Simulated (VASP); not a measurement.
**RbSr3: single point with LDA**

The system is RbSr3.

```xyz
4
Lattice="0.0000 4.6976 4.6976 4.6976 0.0000 4.6976 4.6976 4.6976 0.0000" Properties=species:S:1:pos:R:3 pbc="T T T"
Rb    0.0000    0.0000    0.0000
Sr    4.6976    4.6976    4.6976
Sr    2.3488    2.3488    2.3488
Sr    7.0464    7.0464    7.0464
```

```yaml
Program: VASP 6.6.1
Task: single point
Functional: LDA
Potentials_or_basis: VASP PAW LDA potentials, release 64 (Rb_sv, Sr_sv)
Cutoff: 500 eV
k_mesh: 3 × 3 × 3
Occupations: gaussian, width 0.05 eV
Spin: no spin polarisation
```

```
Pressure               : 0.0 GPa
Band gap on the k mesh : zero (an odd number of electrons rules out a gap without spin polarisation)
```

Levels at points of the mesh, in eV from the Fermi level:
```csv
k point,band 17,band 18,band 19,band 20,band 21,band 22
"(0.00, 0.00, 0.00)",-3.67,-0.24,-0.24,0.40,0.40,0.40
```

Run time: 30 s on 1 thread of Intel(R) Xeon(R) Platinum 8259CL CPU @ 2.50GHz (Skylake/Cascade Lake), on a shared host, peak memory 0.25 GiB.

Caveat: the k points lie up to 0.39 Å⁻¹ apart, too coarse for converged energies and pressures of a metal.
